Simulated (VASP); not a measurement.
# HfN (Fm-3m) in VASP: notebook

Runs on HfN. Level: r2SCAN. Tasks: single point.

All numbers are computed with VASP 6.6.1; they aren't measurements. Logs are shortened: lines on timing, memory, paths and dates and some standing lists are left out, and cuts for length are marked.

## (1) The cell of the first run

It takes space group Fm-3m (No. 225, cubic). The conventional cell has a = 4.337 Å, b = 4.337 Å, c = 4.337 Å, α = 90.00°, β = 90.00°, γ = 90.00°. Hf (site symmetry m-3m) has 6 N at 2.17 Å within 2.9 Å. Within 2.9 Å of N (site symmetry m-3m) lie 6 Hf at 2.17 Å.

## (2) Single point, r2SCAN (10.19 Å³/atom)

POSCAR reads:

```
HfN
1.0
    0.0000000000      2.1683426833      2.1683426833
    2.1683426833      0.0000000000      2.1683426833
    2.1683426833      2.1683426833      0.0000000000
Hf N
1 1
Direct
    0.0000000000      0.0000000000      0.0000000000
    0.5000000000      0.5000000000      0.5000000000
```

INCAR.step1 reads:

```
PREC = Accurate ; ENCUT = 520
ISMEAR = 0 ; SIGMA = 0.1
LREAL = False ; LASPH = True
NELM = 60 ; NBANDS = 14
GGA = PE ; ALGO = Normal
EDIFF = 1E-4 ; LWAVE = True
LCHARG = False
```

INCAR.step2 reads:

```
PREC = Accurate ; ENCUT = 520
EDIFF = 1E-7 ; ISMEAR = 0
SIGMA = 0.1 ; LREAL = False
LASPH = True ; NELM = 60
ALGO = Normal ; ISIF = 2
LWAVE = False ; LCHARG = False
METAGGA = R2SCAN ; LMIXTAU = True
NBANDS = 14 ; ISTART = 1
```

KPOINTS reads:

```
Automatic mesh
0
Gamma
  16 16 16
```

Potentials or basis: VASP PAW PBE potentials, release 64 (Hf_pv, N).

Command:

```sh
> cat potpaw_PBE.64/Hf_pv/POTCAR potpaw_PBE.64/N/POTCAR > POTCAR
> cp INCAR.step1 INCAR
> mpirun -np 1 vasp_std > vasp.out
> cp INCAR.step2 INCAR
> mpirun -np 1 vasp_std > vasp.out
```

OUTCAR:

```text
PREC = Accurate
   ENCUT = 520
   EDIFF = 1E-7
   ISMEAR = 0
   LREAL = False
   LASPH = True
   NELM = 60
   ISIF = 2
   METAGGA = R2SCAN
   ISTART = 1

 ion  position               nearest neighbor table
   1  0.000  0.000  0.000-   2 2.17   2 2.17   2 2.17   2 2.17   2 2.17   2 2.17
   2  0.500  0.500  0.500-   1 2.17   1 2.17   1 2.17   1 2.17   1 2.17   1 2.17

  LATTYP: Found a face centered cubic cell.
 ALAT       =     4.3366853666

  Lattice vectors:

 A1 = (   0.0000000000,   2.1683426833,   2.1683426833)
 A2 = (   2.1683426833,   0.0000000000,   2.1683426833)
 A3 = (   2.1683426833,   2.1683426833,   0.0000000000)

Analysis of symmetry for initial positions (statically):
=====================================================================
 Subroutine PRICEL returns:
 Original cell was already a primitive cell.

 Routine SETGRP: Setting up the symmetry group for a
 face centered cubic supercell.

 Subroutine GETGRP returns: Found 48 space group operations
 (whereof 48 operations were pure point group operations)
 out of a pool of 48 trial point group operations.

The static configuration has the point symmetry O_h .

Analysis of symmetry for dynamics (positions and initial velocities):
=====================================================================
 Subroutine PRICEL returns:
 Original cell was already a primitive cell.

 Routine SETGRP: Setting up the symmetry group for a
 face centered cubic supercell.

 Subroutine GETGRP returns: Found 48 space group operations
 (whereof 48 operations were pure point group operations)
 out of a pool of 48 trial point group operations.

The dynamic configuration has the point symmetry O_h .

 Subroutine INISYM returns: Found 48 space group operations
 (whereof 48 operations are pure point group operations),
 and found     1 'primitive' translations

----------------------------------------------------------------------------------------

                                     Primitive cell

  volume of cell :      20.3898

  direct lattice vectors                    reciprocal lattice vectors
     0.000000000  2.168342683  2.168342683    -0.230590858  0.230590858  0.230590858
     2.168342683  0.000000000  2.168342683     0.230590858 -0.230590858  0.230590858
     2.168342683  2.168342683  0.000000000     0.230590858  0.230590858 -0.230590858

  length of vectors
     3.066499631  3.066499631  3.066499631     0.399395082  0.399395082  0.399395082

  position of ions in fractional coordinates (direct lattice)
     0.000000000  0.000000000  0.000000000
     0.500000000  0.500000000  0.500000000

  ion indices of the primitive-cell ions
   primitive index   ion index
                 1           1
                 2           2

----------------------------------------------------------------------------------------

 KPOINTS: Automatic mesh

Automatic generation of k-mesh.
 Grid dimensions read from file:
 generate k-points for:   16   16   16

 Generating k-lattice:

  Cartesian coordinates                     Fractional coordinates (reciprocal lattice)
    -0.014411929  0.014411929  0.014411929     0.062500000  0.000000000  0.000000000
     0.014411929 -0.014411929  0.014411929     0.000000000  0.062500000  0.000000000
     0.014411929  0.014411929 -0.014411929     0.000000000  0.000000000  0.062500000

  Length of vectors
     0.024962193  0.024962193  0.024962193

  Shift w.r.t. Gamma in fractional coordinates (k-lattice)
     0.000000000  0.000000000  0.000000000

 Subroutine IBZKPT returns following result:
 ===========================================

 Found    145 irreducible k-points:

 Following reciprocal coordinates:
            Coordinates               Weight
  0.000000  0.000000  0.000000      1.000000
  0.062500  0.000000  0.000000      8.000000
  0.125000  0.000000  0.000000      8.000000
  0.187500  0.000000  0.000000      8.000000
  0.250000  0.000000  0.000000      8.000000
  0.312500  0.000000  0.000000      8.000000
[... 16 lines left out ...]
 -0.125000  0.062500  0.000000     24.000000
 -0.062500  0.062500  0.000000     12.000000
 [... further k-points ...]
   k-points           NKPTS =    145   k-points in BZ     NKDIM =    145   number of bands    NBANDS=     14
   number of dos      NEDOS =    301   number of ions     NIONS =      2
   total plane-waves  NPLWV =  13824
   dimension x,y,z NGX =    24 NGY =   24 NGZ =   24
   dimension x,y,z NGXF=    48 NGYF=   48 NGZF=   48
   ions per type =               1   1
   NGX,Y,Z   is equivalent  to a cutoff of  13.01, 13.01, 13.01 a.u.
   NGXF,Y,Z  is equivalent  to a cutoff of  26.02, 26.02, 26.02 a.u.
 SYSTEM =  unknown system
   PREC   = accura    normal or accurate (medium, high low for compatibility)
   ISTART =      1    job   : 0-new  1-cont  2-samecut
   ICHARG =      0    charge: 1-file 2-atom 10-const
   ISPIN  =      1    spin polarized calculation?
   LNONCOLLINEAR =      F non collinear calculations
   LSORBIT =      F    spin-orbit coupling
   LASPH  =      T    aspherical Exc in radial PAW
   ENCUT  =  520.0 eV  38.22 Ry    6.18 a.u.   5.70  5.70  5.70*2*pi/ulx,y,z
   NELM   =     60;   NELMIN=  2; NELMDL=  0     # of ELM steps
   EDIFF  = 0.1E-06   stopping-criterion for ELM
   LREAL  =      F    real-space projection
   EDIFFG = 0.1E-05   stopping-criterion for IOM
   NSW    =      0    number of steps for IOM
   IBRION =     -1    ionic relax: 0-MD 1-quasi-New 2-CG
   NFREE  =      0    steps in history (QN), initial steepest desc. (CG)
   ISIF   =      2    stress and relaxation
   ISYM   =      2    0-nonsym 1-usesym 2-fastsym
   POTIM  = 0.5000    time-step for ionic-motion
   TEBEG  =    0.0;   TEEND  =   0.0 temperature during run
   PSTRESS=    0.0 pullay stress
   NELECT =      15.0000    total number of electrons
   NUPDOWN=      -1.0000    fix difference up-down
   EMIN   =  10.00;   EMAX   =-10.00  energy-range for DOS
   EFERMI =   0.00;   METHOD = LEGACY
   ISMEAR =     0;   SIGMA  =   0.10  broadening in eV -4-tet -1-fermi 0-gaus
   EFERMI_NEDOS =   21; number of points for ismear=-14 and -15
   IALGO  =     38    algorithm
   IMIX   =      4    mixing-type and parameters
     AMIX     =   0.40;   BMIX     =  1.00
     AMIX_MAG =   1.60;   BMIX_MAG =  1.00
  volume/ion in A,a.u.               =      10.19        68.80
  Fermi-wavevector in a.u.,A,eV,Ry     =   1.477862  2.792755 29.716175  2.184077
  Thomas-Fermi vector in A             =   2.592214
   LORBIT       =      0    0 simple, 1 ext, 2 COOP (PROOUT), +10 PAW based schemes
   METAGGA = R2SCAN    functional components
   LHFCALC =     F    Hartree Fock is set to
   AEXX    =    0.0000 exact exchange contribution
   IVDW    =     0    specifies the selected vdW correction
   LEPSILON=     F    determine dielectric tensor
   LRPA    =     F    only Hartree local field effects (RPA)
 non-spin polarized calculation
 Gauss-broadening in eV      SIGMA  =   0.10
  energy-cutoff  :      520.00
  volume of cell :       20.39
 maximum number of plane-waves:       568
   NGX = 11   NGY = 11   NGZ = 11

 number of electron      14.9999999 magnetization

 Free energy of the ion-electron system (eV)
  ---------------------------------------------------
  ext. energy  EPLUGINS =         0.00000000
  ---------------------------------------------------
  free energy    TOTEN  =       -57.91648769 eV

  energy without entropy =      -57.91377339  energy(sigma->0) =      -57.91513054

 E-fermi :   9.6576     XC(G=0): -14.3018

 val. band max:        9.6533931260   @ k =  -0.1250   0.0625   0.0000
 cond. band min:       9.6718876809   @ k =   0.0625   0.0625   0.0000
 fundamental gap:      0.0184945549
 Fermi energy:         9.6576017159

 k-point     1 :       0.0000    0.0000    0.0000
  band No.  band energies     occupation
      1     -22.3692      2.00000
      2     -22.3692      2.00000
      3     -22.3692      2.00000
      4      -9.7733      2.00000
      5       6.0933      2.00000
      6       6.0933      2.00000
      7       6.0933      2.00000
      8       9.2413      2.00000
      9       9.2413      2.00000
     10       9.2413      2.00000
     11      11.9760      0.00000
     12      11.9760      0.00000
     13      13.0427      0.00000
     14      20.0380      0.00000

 k-point     2 :       0.0625    0.0000    0.0000
  band No.  band energies     occupation
      1     -22.4364      2.00000
      2     -22.3738      2.00000
      3     -22.3738      2.00000
      4      -9.6526      2.00000
      5       5.6722      2.00000
      6       5.8122      2.00000
      7       5.8122      2.00000
      8       9.3756      1.99993
      9       9.3996      1.99974
     10       9.3996      1.99974
     11      12.3455      0.00000
     12      12.3455      0.00000
     13      13.3249      0.00000
     14      20.4024      0.00000

 k-point     3 :       0.1250    0.0000    0.0000
  band No.  band energies     occupation
      1     -22.6226      2.00000
      2     -22.3868      2.00000
      3     -22.3868      2.00000
      4      -9.3093      2.00000
      5       4.6961      2.00000
      6       5.1614      2.00000
      7       5.1614      2.00000
      8       9.6340      1.26112
      9       9.8175      0.02374
     10       9.8175      0.02374
     11      13.3067      0.00000
     12      13.3067      0.00000
     13      14.0643      0.00000
     14      21.2966      0.00000

 k-point     4 :       0.1875    0.0000    0.0000
  band No.  band energies     occupation
      1     -22.8882      2.00000
      2     -22.4061      2.00000
      3     -22.4061      2.00000
      4      -8.7928      2.00000
      5       3.5308      2.00000
      6       4.4123      2.00000
      7       4.4123      2.00000
      8       9.9533      0.00003
      9      10.4400      0.00000
     10      10.4400      0.00000
     11      14.6036      0.00000
     12      14.6036      0.00000
     13      15.0212      0.00000
     14      21.2966      0.00000

 k-point     5 :       0.2500    0.0000    0.0000
  band No.  band energies     occupation
      1     -23.1840      2.00000
      2     -22.4287      2.00000
      3     -22.4287      2.00000
      4      -8.1696      2.00000
      5       2.3637      2.00000
      6       3.7113      2.00000
      7       3.7113      2.00000
      8      10.4075      0.00000
      9      11.2363      0.00000
     10      11.2363      0.00000
     11      15.9326      0.00000
[... 276 lines left out ...]
 k-point    22 :      -0.1875    0.0625    0.0000
  band No.  band energies     occupation
      1     -22.9963      2.00000
      2     -22.4724      2.00000
      3     -22.3925      2.00000
      4      -8.5316      2.00000
      5       2.9346      2.00000
      6       3.8899      2.00000
      7       4.4810      2.00000
      8       9.9680      0.00001
      9      10.3685      0.00000
     10      11.4749      0.00000
     11      14.0046      0.00000
     12      15.8553      0.00000
     13      15.8833      0.00000
     14      21.2965      0.00000

 k-point    23 :      -0.1250    0.0625    0.0000
  band No.  band energies     occupation
      1     -22.7294      2.00000
      2     -22.4408      2.00000
      3     -22.3766      2.00000
      4      -9.0685      2.00000
      5       4.0094      2.00000
      6       4.5892      2.00000
      7       5.1739      2.00000
      8       9.6534      1.04746
      9       9.7859      0.06966
     10      10.6715      0.00000
     11      12.9564      0.00000
     12      14.4713      0.00000
     13      14.8123      0.00000
     14      21.2966      0.00000

 k-point    24 :      -0.0625    0.0625    0.0000
  band No.  band energies     occupation
      1     -22.5291      2.00000
      2     -22.4062      2.00000
      3     -22.3700      2.00000
      4      -9.4606      2.00000
      5       4.9955      2.00000
      6       5.2914      2.00000
      7       5.7032      2.00000
      8       9.4215      1.99916
      9       9.4452      1.99733
     10       9.9828      0.00000
     11      12.3744      0.00000
     12      13.2314      0.00000
     13      13.8652      0.00000
     14      20.9798      0.00000

 [... further k-points ...]

------------------------ aborting loop because EDIFF is reached ----------------------------------------

  FORCE on cell =-STRESS in cart. coord.  units (eV):
  Direction    XX          YY          ZZ          XY          YZ          ZX
  --------------------------------------------------------------------------------------
  -------------------------------------------------------------------------------------
  Total        5.6559660      5.6559660      5.6559660      0.0000000      0.0000000      0.0000000
  in kB      444.4302622    444.4302622    444.4302622      0.0000000      0.0000000      0.0000000
  external PRESSURE =     444.4302622 kB  Pullay stress =       0.0000000 kB

 VOLUME and BASIS-vectors are now :
 -----------------------------------------------------------------------------
  energy-cutoff  :      520.00
  volume of cell :       20.39
      direct lattice vectors                 reciprocal lattice vectors
     0.000000000  2.168342683  2.168342683    -0.230590858  0.230590858  0.230590858
     2.168342683  0.000000000  2.168342683     0.230590858 -0.230590858  0.230590858
     2.168342683  2.168342683  0.000000000     0.230590858  0.230590858 -0.230590858

 POSITION                                       TOTAL-FORCE (eV/Angst)
 -----------------------------------------------------------------------------------
      0.00000      0.00000      0.00000         0.000000      0.000000      0.000000
      2.16834      2.16834      2.16834        -0.000000     -0.000000     -0.000000
 -----------------------------------------------------------------------------------
    total drift:                                0.000000     -0.000000     -0.000000

  FREE ENERGIE OF THE ION-ELECTRON SYSTEM (eV)
  ---------------------------------------------------
  free  energy   TOTEN  =       -57.9164876939 eV

  energy  without entropy=      -57.9137733879  energy(sigma->0) =      -57.91513054
```

Wall time 1.9 min (1 thread of Intel Xeon 8481C, shared host); peak memory 0.18 GiB.

What came out:

- Free energy: -57.9165 eV
- Pressure: 44.4 GPa
- Band gap on the k mesh: zero (an odd number of electrons rules out a gap without spin polarisation)

Caveat: the cell stands under pressure; the PAW data sets were made with another functional, which shifts forces and pressure a little; spin-orbit coupling is left out, which moves the levels of the heavy elements; an odd number of electrons without spin polarisation forces a metal; a magnetic or distorted state may lie lower.

## (3) Single point, r2SCAN (10.54 Å³/atom)

This run uses another cell than the first one, of 10.54 Å³/atom.

POSCAR reads:

```
HfN
1.0
    0.0000000000      2.1927081237      2.1927081237
    2.1927081237      0.0000000000      2.1927081237
    2.1927081237      2.1927081237      0.0000000000
Hf N
1 1
Direct
    0.0000000000      0.0000000000      0.0000000000
    0.5000000000      0.5000000000      0.5000000000
```

INCAR.step1 reads:

```
SYSTEM = HfN
PREC = Accurate ; ENCUT = 520
ISMEAR = 0 ; SIGMA = 0.1
LREAL = .FALSE. ; LASPH = .TRUE.
NELM = 60 ; NBANDS = 14
GGA = PE ; ALGO = Normal
EDIFF = 1E-4 ; LWAVE = .TRUE.
LCHARG = .FALSE.
```

INCAR.step2 reads:

```
SYSTEM = HfN
PREC = Accurate ; ENCUT = 520
EDIFF = 1E-6 ; ISMEAR = 0
SIGMA = 0.1 ; LREAL = .FALSE.
LASPH = .TRUE. ; NELM = 60
ALGO = Normal ; ISIF = 2
LWAVE = .FALSE. ; LCHARG = .FALSE.
METAGGA = R2SCAN ; LMIXTAU = .TRUE.
NBANDS = 14 ; ISTART = 1
```

KPOINTS reads:

```
Automatic mesh
0
G
  16 16 16
  0 0 0
```

Potentials or basis: VASP PAW PBE potentials, release 64 (Hf_pv, N).

Command:

```sh
> cat potpaw_PBE.64/Hf_pv/POTCAR potpaw_PBE.64/N/POTCAR > POTCAR
> cp INCAR.step1 INCAR
> mpirun -np 1 vasp_std > vasp.out
> cp INCAR.step2 INCAR
> mpirun -np 1 vasp_std > vasp.out
```

Wall time 1.9 min (1 thread of Intel Xeon 8481C, shared host); peak memory 0.18 GiB.

The run converged. Its results:

```yaml
Free_energy: -58.0766 eV
Pressure: 29.6 GPa
Band_gap_on_the_k_mesh: zero (an odd number of electrons rules out a gap without spin polarisation)
```

Levels at points of the mesh, in eV from the Fermi level:
```tsv
k point	band 4	band 5	band 6	band 7	band 8	band 9	band 10	band 11	band 12	band 13
(0.00, 0.00, 0.00)	-19.24	-3.53	-3.53	-3.53	-0.39	-0.39	-0.39	2.23	2.23	3.00
(0.50, 0.00, 0.00)	-15.99	-9.88	-7.13	-7.13	3.83	4.26	4.26	5.13	10.23	10.23
(0.50, 0.50, 0.00)	-18.19	-5.88	-4.32	-4.16	-4.16	4.63	6.29	6.29	6.94	9.77
```

Caveat: the cell stands under pressure; the PAW data sets were made with another functional, which shifts forces and pressure a little; spin-orbit coupling is left out, which moves the levels of the heavy elements; an odd number of electrons without spin polarisation forces a metal; a magnetic or distorted state may lie lower.

The gap in the log of VASP goes by the Fermi energy; the results here count the filled bands.